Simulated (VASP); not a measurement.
KPrI4: single point with PBE

Crystal: KPrI4.

```
K Pr I
1.0
     9.91768    0.00000    0.00000
     0.00000    4.76076    3.92901
     0.00000   -4.76076    3.92901
K Pr I
1 1 4
Direct
  0.50000 0.72606 0.72606
  0.00000 0.45248 0.45248
  0.69712 0.36733 0.36733
  0.30288 0.36733 0.36733
  0.00000 0.58108 0.97745
  0.00000 0.97745 0.58108
```

The cell was generated, and may not be a known phase.

- Program: VASP 6.6.1
- Task: single point
- Functional: PBE
- Potentials or basis: VASP PAW PBE potentials, release 64 (K_sv, Pr_3, I), 4f in core
- Cutoff: 500 eV
- k mesh: 2 × 2 × 2
- Occupations: gaussian, width 0.15 eV
- Spin: no spin polarisation
- Dipole correction: no
- Further INCAR settings: ALGO = Normal; EDIFF = 1e-06; NBANDS = 33

```yaml
Pressure: 0.2 GPa
Largest_force: 0.043 eV/Å
Band_gap_on_the_k_mesh: 2.53 eV (least direct gap 2.94 eV)
```

Forces in eV/Å, atoms in the order of the input:
```
K    0.000  0.000  0.037
Pr   0.000  0.000  0.007
I   -0.033  0.000 -0.027
I    0.033  0.000 -0.027
I    0.000 -0.007  0.005
I    0.000  0.007  0.005
```

Stress tensor (GPa, compression positive):
```
0.52 0.00 0.00
0.00 0.06 0.00
0.00 0.00 0.13
```

Levels at points of the mesh, in eV from the valence-band top:
| k point | band 21 | band 22 | band 23 | band 24 | band 25 | band 26 | band 27 | band 28 |
| --- | --- | --- | --- | --- | --- | --- | --- | --- |
| (0.00, 0.00, 0.00) | -0.62 | -0.61 | -0.60 | -0.52 | 2.65 | 2.82 | 2.95 | 3.11 |
| (0.50, 0.00, 0.00) | -1.10 | -0.60 | -0.59 | -0.50 | 2.53 | 2.70 | 3.13 | 3.21 |
| (0.00, 0.50, 0.00) | -1.12 | -0.63 | -0.55 | -0.48 | 2.72 | 2.92 | 3.44 | 3.62 |
| (0.50, 0.50, 0.00) | -0.97 | -0.90 | -0.74 | -0.49 | 2.55 | 2.94 | 3.14 | 3.66 |
| (0.00, 0.50, 0.50) | -0.93 | -0.61 | -0.42 | -0.01 | 2.94 | 3.26 | 3.42 | 3.85 |
| (0.50, 0.50, 0.50) | -0.98 | -0.94 | -0.61 | 0.00 | 2.94 | 3.08 | 3.26 | 3.97 |

Run time: 77 s on 1 thread of Intel(R) Xeon(R) 6975P-C (Granite Rapids) (shared host), peak memory 0.45 GiB.

Caveat: the k points lie up to 0.52 Å⁻¹ apart; spin-orbit coupling is left out, which moves the levels of the heavy elements; the 4f electrons are frozen in the core, so they carry no moment and show no levels. Spin polarisation is off, so any magnetic state and its effect on volume and gap are missing.
